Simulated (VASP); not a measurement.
# Au in VASP: notebook

Aim: see how the results for Au move with the level of theory and the settings. Levels: PBE, LDA. Tasks: single point.

Program: VASP 6.6.1. These are calculated values, not measurements. Logs are shortened: lines on timing, memory, paths and dates and some standing lists are left out, and cuts for length are marked.

**1. The cell of the first run**

The cell holds a slab with vacuum, 7 atoms: a = 2.884 Å, b = 2.884 Å, c = 52.053 Å, α = 90.00°, β = 90.00°, γ = 120.00°.

**2. Single point, PBE**

Contents of INCAR:

```
SYSTEM = Au
PREC = Accurate ; ENCUT = 400
EDIFF = 1E-6 ; ISMEAR = 0
SIGMA = 0.05 ; LREAL = .FALSE.
LASPH = .TRUE. ; NELM = 120
ALGO = Normal ; ISIF = 2
LWAVE = .FALSE. ; LCHARG = .FALSE.
LDIPOL = .TRUE. ; IDIPOL = 3
DIPOL = 0.5 0.5 0.309 ; GGA = PE
NBANDS = 48 ; GGA_COMPAT = .FALSE.
NELMDL = -8
```

Contents of KPOINTS:

```
regular mesh
0
G
  16 16 1
  0 0 0
```

Contents of POSCAR:

```
Au
1.0
    2.8835814537      0.0000000000      0.0000000000
   -1.4417907268      2.4972547928      0.0000000000
    0.0000000000      0.0000000000     52.0532127667
Au
7
Direct
    0.0000000000      0.0000000000      0.1660148577
    0.3333333333      0.6666666667      0.2141977306
    0.6666666667      0.3333333333      0.2613819815
    0.0000000000      0.0000000000      0.3085938857
    0.3333333333      0.6666666667      0.3558057900
    0.6666666667      0.3333333333      0.4029900409
    0.0000000000      0.0000000000      0.4511729138
```

Potentials or basis: VASP PAW PBE potentials, release 64 (Au).

Launch:

```bash
$ cat potpaw_PBE.64/Au/POTCAR > POTCAR
$ mpirun -np 1 vasp_std > vasp.out
```

OUTCAR:

```text
SYSTEM = Au
   PREC = Accurate
   ENCUT = 400
   EDIFF = 1E-6
   ISMEAR = 0
   LREAL = .FALSE.
   LASPH = .TRUE.
   NELM = 120
   ISIF = 2
   GGA = PE
   NELMDL = -8

 ion  position               nearest neighbor table
   1  0.000  0.000  0.166-   2 3.01   2 3.01   2 3.01
   2  0.333  0.667  0.214-   3 2.97   3 2.97   3 2.97   1 3.01   1 3.01   1 3.01
   3  0.667  0.333  0.261-   2 2.97   2 2.97   2 2.97   4 2.97   4 2.97   4 2.97
   4  0.000  0.000  0.309-   3 2.97   3 2.97   3 2.97   5 2.97   5 2.97   5 2.97
   5  0.333  0.667  0.356-   6 2.97   6 2.97   6 2.97   4 2.97   4 2.97   4 2.97
   6  0.667  0.333  0.403-   5 2.97   5 2.97   5 2.97   7 3.01   7 3.01   7 3.01
   7  0.000  0.000  0.451-   6 3.01   6 3.01   6 3.01

  LATTYP: Found a hexagonal cell.
 ALAT       =     2.8835814537
 C/A-ratio  =    18.0515839772

  Lattice vectors:

 A1 = (   2.8835814537,   0.0000000000,   0.0000000000)
 A2 = (  -1.4417907268,   2.4972547928,   0.0000000000)
 A3 = (   0.0000000000,   0.0000000000,  52.0532127667)

Analysis of symmetry for initial positions (statically):
=====================================================================
 Subroutine PRICEL returns:
 Original cell was already a primitive cell.

 Routine SETGRP: Setting up the symmetry group for a
 hexagonal supercell.

 Subroutine GETGRP returns: Found 12 space group operations
 (whereof  6 operations were pure point group operations)
 out of a pool of 24 trial point group operations.

The static configuration has the point symmetry C_3v.
 The point group associated with its full space group is D_3d.

Analysis of symmetry for dynamics (positions and initial velocities):
=====================================================================
 Subroutine PRICEL returns:
 Original cell was already a primitive cell.

 Routine SETGRP: Setting up the symmetry group for a
 hexagonal supercell.

 Subroutine GETGRP returns: Found 12 space group operations
 (whereof  6 operations were pure point group operations)
 out of a pool of 24 trial point group operations.

The dynamic configuration has the point symmetry C_3v.
 The point group associated with its full space group is D_3d.

 Subroutine INISYM returns: Found 12 space group operations
 (whereof  6 operations are pure point group operations),
 and found     1 'primitive' translations

----------------------------------------------------------------------------------------

                                     Primitive cell

  volume of cell :     374.8371

  direct lattice vectors                    reciprocal lattice vectors
     2.883581454  0.000000000  0.000000000     0.346790967  0.200219858  0.000000000
    -1.441790727  2.497254793  0.000000000     0.000000000  0.400439716  0.000000000
     0.000000000  0.000000000 52.053212767     0.000000000  0.000000000  0.019211110

  length of vectors
     2.883581454  2.883581454 52.053212767     0.400439716  0.400439716  0.019211110

  position of ions in fractional coordinates (direct lattice)
     0.000000000  0.000000000  0.166014858
     0.333333333  0.666666667  0.214197731
     0.666666667  0.333333333  0.261381982
     0.000000000  0.000000000  0.308593886
     0.333333333  0.666666667  0.355805790
     0.666666667  0.333333333  0.402990041
     0.000000000  0.000000000  0.451172914

  ion indices of the primitive-cell ions
   primitive index   ion index
                 1           1
                 2           2
                 3           3
                 4           4
                 5           5
                 6           6
                 7           7

----------------------------------------------------------------------------------------

 KPOINTS: regular mesh

Automatic generation of k-mesh.
 Grid dimensions read from file:
 generate k-points for:   16   16    1

 Generating k-lattice:

  Cartesian coordinates                     Fractional coordinates (reciprocal lattice)
     0.021674435  0.012513741  0.000000000     0.062500000  0.000000000  0.000000000
     0.000000000  0.025027482  0.000000000     0.000000000  0.062500000  0.000000000
     0.000000000  0.000000000  0.019211110     0.000000000  0.000000000  1.000000000

  Length of vectors
     0.025027482  0.025027482  0.019211110

  Shift w.r.t. Gamma in fractional coordinates (k-lattice)
     0.000000000  0.000000000  0.000000000

 Subroutine IBZKPT returns following result:
 ===========================================

 Found     30 irreducible k-points:

 Following reciprocal coordinates:
            Coordinates               Weight
  0.000000  0.000000  0.000000      1.000000
  0.062500 -0.000000  0.000000      6.000000
  0.125000 -0.000000  0.000000      6.000000
  0.187500 -0.000000  0.000000      6.000000
  0.250000 -0.000000  0.000000      6.000000
  0.312500  0.000000  0.000000      6.000000
[... 16 lines left out ...]
  0.187500  0.187500  0.000000      6.000000
  0.250000  0.187500  0.000000     12.000000
 [... further k-points ...]
   k-points           NKPTS =     30   k-points in BZ     NKDIM =     30   number of bands    NBANDS=     48
   number of dos      NEDOS =    301   number of ions     NIONS =      7
   total plane-waves  NPLWV = 140000
   dimension x,y,z NGX =    20 NGY =   20 NGZ =  350
   dimension x,y,z NGXF=    40 NGYF=   40 NGZF=  700
   ions per type =               7
   NGX,Y,Z   is equivalent  to a cutoff of  11.53, 11.53, 11.18 a.u.
   NGXF,Y,Z  is equivalent  to a cutoff of  23.06, 23.06, 22.36 a.u.
 SYSTEM =  Au
   PREC   = accura    normal or accurate (medium, high low for compatibility)
   ISTART =      0    job   : 0-new  1-cont  2-samecut
   ICHARG =      2    charge: 1-file 2-atom 10-const
   ISPIN  =      1    spin polarized calculation?
   LNONCOLLINEAR =      F non collinear calculations
   LSORBIT =      F    spin-orbit coupling
   LASPH  =      T    aspherical Exc in radial PAW
   ENCUT  =  400.0 eV  29.40 Ry    5.42 a.u.   4.70  4.70 84.89*2*pi/ulx,y,z
   NELM   =    120;   NELMIN=  2; NELMDL= -8     # of ELM steps
   EDIFF  = 0.1E-05   stopping-criterion for ELM
   LREAL  =      F    real-space projection
   EDIFFG = 0.1E-04   stopping-criterion for IOM
   NSW    =      0    number of steps for IOM
   IBRION =     -1    ionic relax: 0-MD 1-quasi-New 2-CG
   NFREE  =      0    steps in history (QN), initial steepest desc. (CG)
   ISIF   =      2    stress and relaxation
   ISYM   =      2    0-nonsym 1-usesym 2-fastsym
   POTIM  = 0.5000    time-step for ionic-motion
   TEBEG  =    0.0;   TEEND  =   0.0 temperature during run
   PSTRESS=    0.0 pullay stress
   NELECT =      77.0000    total number of electrons
   NUPDOWN=      -1.0000    fix difference up-down
   EMIN   =  10.00;   EMAX   =-10.00  energy-range for DOS
   EFERMI =   0.00;   METHOD = LEGACY
   ISMEAR =     0;   SIGMA  =   0.05  broadening in eV -4-tet -1-fermi 0-gaus
   EFERMI_NEDOS =   21; number of points for ismear=-14 and -15
   IALGO  =     38    algorithm
   IMIX   =      4    mixing-type and parameters
     AMIX     =   0.40;   BMIX     =  1.00
     AMIX_MAG =   1.60;   BMIX_MAG =  1.00
  volume/ion in A,a.u.               =      53.55       361.36
  Fermi-wavevector in a.u.,A,eV,Ry     =   0.965956  1.825393 12.695213  0.933072
  Thomas-Fermi vector in A             =   2.095717
   LORBIT       =      0    0 simple, 1 ext, 2 COOP (PROOUT), +10 PAW based schemes
   GGA     = PE    functional components
   LHFCALC =     F    Hartree Fock is set to
   AEXX    =    0.0000 exact exchange contribution
   IVDW    =     0    specifies the selected vdW correction
   LEPSILON=     F    determine dielectric tensor
   LRPA    =     F    only Hartree local field effects (RPA)
 non-spin polarized calculation
 Gauss-broadening in eV      SIGMA  =   0.05
  energy-cutoff  :      400.00
  volume of cell :      374.84
 maximum number of plane-waves:      6865
 NGX is ok and might be reduce to    20

 dipolmoment           0.000000      0.000000      0.000000 electrons x Angstroem

 number of electron      77.0000019 magnetization

 dipolmoment           0.000000      0.000000     -0.000000 electrons x Angstroem

 Free energy of the ion-electron system (eV)
  ---------------------------------------------------
  ext. energy  EPLUGINS =         0.00000000
  ---------------------------------------------------
  free energy    TOTEN  =       -21.93190867 eV

  energy without entropy =      -21.92784846  energy(sigma->0) =      -21.92987856

 E-fermi :  -0.6526     XC(G=0):  -4.5077

 val. band max:       -0.6549706476   @ k =   0.2500   0.2500   0.0000
 cond. band min:      -0.6339649288   @ k =   0.0625   0.0625   0.0000
 fundamental gap:      0.0210057188
 Fermi energy:        -0.6526050991

 k-point     1 :       0.0000    0.0000    0.0000
  band No.  band energies     occupation
      1      -9.8996      2.00000
      2      -9.4445      2.00000
      3      -8.8047      2.00000
      4      -8.1877      2.00000
      5      -7.7988      2.00000
      6      -7.5572      2.00000
[... 40 lines left out ...]
     47       4.6173      0.00000
     48       4.6290      0.00000

 k-point     2 :       0.0625   -0.0000    0.0000
  band No.  band energies     occupation
      1      -9.7779      2.00000
      2      -9.3242      2.00000
      3      -8.6852      2.00000
      4      -8.0682      2.00000
      5      -7.6859      2.00000
      6      -7.4441      2.00000
[... 40 lines left out ...]
     47       4.7117      0.00000
     48       4.7209      0.00000

 k-point     3 :       0.1250   -0.0000    0.0000
  band No.  band energies     occupation
      1      -9.4239      2.00000
      2      -8.9768      2.00000
      3      -8.3441      2.00000
      4      -7.7308      2.00000
      5      -7.3718      2.00000
      6      -7.1265      2.00000
[... 40 lines left out ...]
     47       4.9937      0.00000
     48       4.9987      0.00000

 k-point     4 :       0.1875   -0.0000    0.0000
  band No.  band energies     occupation
      1      -8.8766      2.00000
      2      -8.4521      2.00000
      3      -7.8507      2.00000
      4      -7.2694      2.00000
      5      -6.9602      2.00000
      6      -6.7034      2.00000
[... 958 lines left out ...]
     47       4.6984      0.00000
     48       5.2491      0.00000

 k-point    23 :       0.1875    0.1875    0.0000
  band No.  band energies     occupation
      1      -7.2808      2.00000
      2      -7.0633      2.00000
      3      -6.7533      2.00000
      4      -6.4127      2.00000
      5      -6.1373      2.00000
      6      -6.1199      2.00000
[... 40 lines left out ...]
     47       7.1223      0.00000
     48       7.1306      0.00000

 k-point    24 :       0.2500    0.1875    0.0000
  band No.  band energies     occupation
      1      -6.8626      2.00000
      2      -6.6940      2.00000
      3      -6.6155      2.00000
      4      -6.4161      2.00000
      5      -6.2648      2.00000
      6      -6.1697      2.00000
[... 40 lines left out ...]
     47       6.6062      0.00000
     48       6.9146      0.00000

 [... further k-points ...]

------------------------ aborting loop because EDIFF is reached ----------------------------------------

 vacuum level on the upper side and lower side of the slab       (xc-potential included)        -0.284        -0.284

  FORCE on cell =-STRESS in cart. coord.  units (eV):
  Direction    XX          YY          ZZ          XY          YZ          ZX
  --------------------------------------------------------------------------------------
  -------------------------------------------------------------------------------------
  Total       -0.3434904     -0.3434904     -0.0802163     -0.0000000     -0.0000000      0.0000000
  in kB       -1.4681911     -1.4681911     -0.3428707     -0.0000000     -0.0000000      0.0000000
  external PRESSURE =      -1.0930843 kB  Pullay stress =       0.0000000 kB

 VOLUME and BASIS-vectors are now :
 -----------------------------------------------------------------------------
  energy-cutoff  :      400.00
  volume of cell :      374.84
      direct lattice vectors                 reciprocal lattice vectors
     2.883581454  0.000000000  0.000000000     0.346790967  0.200219858  0.000000000
    -1.441790727  2.497254793  0.000000000     0.000000000  0.400439716  0.000000000
     0.000000000  0.000000000 52.053212767     0.000000000  0.000000000  0.019211110

 POSITION                                       TOTAL-FORCE (eV/Angst)
 -----------------------------------------------------------------------------------
      0.00000      0.00000      8.64161         0.000000      0.000000      0.006632
     -0.00000      1.66484     11.14968        -0.000000      0.000000     -0.006095
      1.44179      0.83242     13.60577        -0.000000     -0.000000      0.004092
      0.00000      0.00000     16.06330         0.000000      0.000000      0.000000
     -0.00000      1.66484     18.52083         0.000000      0.000000     -0.004092
      1.44179      0.83242     20.97693         0.000000     -0.000000      0.006095
      0.00000      0.00000     23.48500        -0.000000      0.000000     -0.006632
 -----------------------------------------------------------------------------------
    total drift:                                0.000000     -0.000000      0.000015

  FREE ENERGIE OF THE ION-ELECTRON SYSTEM (eV)
  ---------------------------------------------------
  free  energy   TOTEN  =       -21.9319086656 eV

  energy  without entropy=      -21.9278484551  energy(sigma->0) =      -21.92987856

 vacuum level on the upper side and lower side of the slab         4.368         4.368
```

Wall time 7.3 min (1 thread of Oxide Virtual Turin-like, shared host); peak memory 0.46 GiB.

What came out:

```yaml
Free_energy: -21.9319 eV
Largest_force: 0.007 eV/Å
Band_gap_on_the_k_mesh: zero (an odd number of electrons rules out a gap without spin polarisation)
```

Forces in eV/Å, atoms in the order of the input:
```
Au   0.000  0.000  0.007
Au   0.000  0.000 -0.006
Au   0.000  0.000  0.004
Au   0.000  0.000  0.000
Au   0.000  0.000 -0.004
Au   0.000  0.000  0.006
Au   0.000  0.000 -0.007
```

Caveat: spin-orbit coupling is left out, which moves the levels of the heavy elements.

**3. Single point, LDA**

Contents of INCAR:

```
PREC = Accurate ; ENCUT = 400
EDIFF = 1E-6 ; ISMEAR = 0
SIGMA = 0.05 ; LREAL = False
LASPH = True ; NELM = 120
ALGO = Normal ; ISIF = 2
LWAVE = False ; LCHARG = True
LDIPOL = True ; IDIPOL = 3
DIPOL = 0.5 0.5 0.309 ; LELF = True
LVHAR = True ; LVACPOTAV = True
NBANDS = 48 ; GGA_COMPAT = False
NELMDL = -8
```

Contents of KPOINTS:

```
Automatic mesh
0
Gamma
  16 16 1
```

POSCAR is that of step 2.

Potentials or basis: VASP PAW LDA potentials, release 64 (Au).

Launch:

```bash
$ cat potpaw_LDA.64/Au/POTCAR > POTCAR
$ mpirun -np 1 vasp_std > vasp.out
```

Run time: 13 min. Hardware: 1 thread of Oxide Virtual Turin-like, shared host; peak memory 0.4 GiB.

The run converged. Its results:

| Property | Result |
| --- | --- |
| Free energy | -29.7917 eV |
| Largest force | 0.497 eV/Å |
| Band gap on the k mesh | zero (an odd number of electrons rules out a gap without spin polarisation) |

Forces in eV/Å, atoms in the order of the input:
```
Au   0.000  0.000  0.497
Au   0.000  0.000  0.021
Au   0.000  0.000  0.001
Au   0.000  0.000  0.000
Au   0.000  0.000 -0.001
Au   0.000  0.000 -0.021
Au   0.000  0.000 -0.497
```

Levels at points of the mesh, in eV from the Fermi level:
```csv
k point,band 36,band 37,band 38,band 39,band 40,band 41,band 42,band 43
"(0.00, 0.00, 0.00)",-2.20,-2.20,-1.97,-1.97,-1.91,-1.91,-0.68,-0.18
"(0.50, 0.00, 0.00)",-0.24,0.47,1.00,1.23,1.25,1.53,1.53,3.27
```

Caveat: spin-orbit coupling is left out, which moves the levels of the heavy elements.

The gap in the log of VASP goes by the Fermi energy; the results here count the filled bands.